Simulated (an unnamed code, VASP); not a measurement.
C: VASP beside the unnamed code

```xyz
2
Lattice="0.0000 1.7350 1.6533 1.7350 0.0000 1.6533 1.7350 1.7350 0.0000" Properties=species:S:1:pos:R:3 pbc="T T T"
C     1.7350    1.7350    1.6533
C     2.6025    2.6025    2.4800
```

Alike in both runs: task single point; functional LDA; k mesh 12 × 12 × 12; occupations gaussian, width 0.05 eV; no spin polarisation.

|  | VASP | unnamed code |
| --- | --- | --- |
| version | VASP 6.6.1 | unnamed code |
| potentials or method | VASP PAW LDA potentials, release 64 (C), cutoff 520 eV | scalar-relativistic, plane waves, PAW |
| valence electrons in the cell | 8 | 8 |

```tsv
	VASP	unnamed code	unnamed code less VASP
gap on the k mesh at the Fermi level (eV)	3.14	3.16	+0.014
least direct gap on the mesh (eV)	5.02	5.02	-0.003
```

LDA's correlation is that of Perdew and Zunger in VASP and of Perdew and Wang (1992) in the unnamed code.

Run times:

|  | VASP | unnamed code |
| --- | --- | --- |
| wall time | not given | 1.6 s |
| run on | 1 core | 1 thread |
| processor | Intel Xeon 6975P-C | Arm Neoverse V2 |
| launch command | `mpirun -np 1 vasp_std > vasp.out` | `dft run input.yaml --threads 1 --pin off --max-ram 2048MiB --backend cpu --events-out ev --progress --plain --runs-dir out` |

Each run was timed once on a shared host, so it is rough. A run may also have computed things that aren't shown. The unnamed code was a development build.
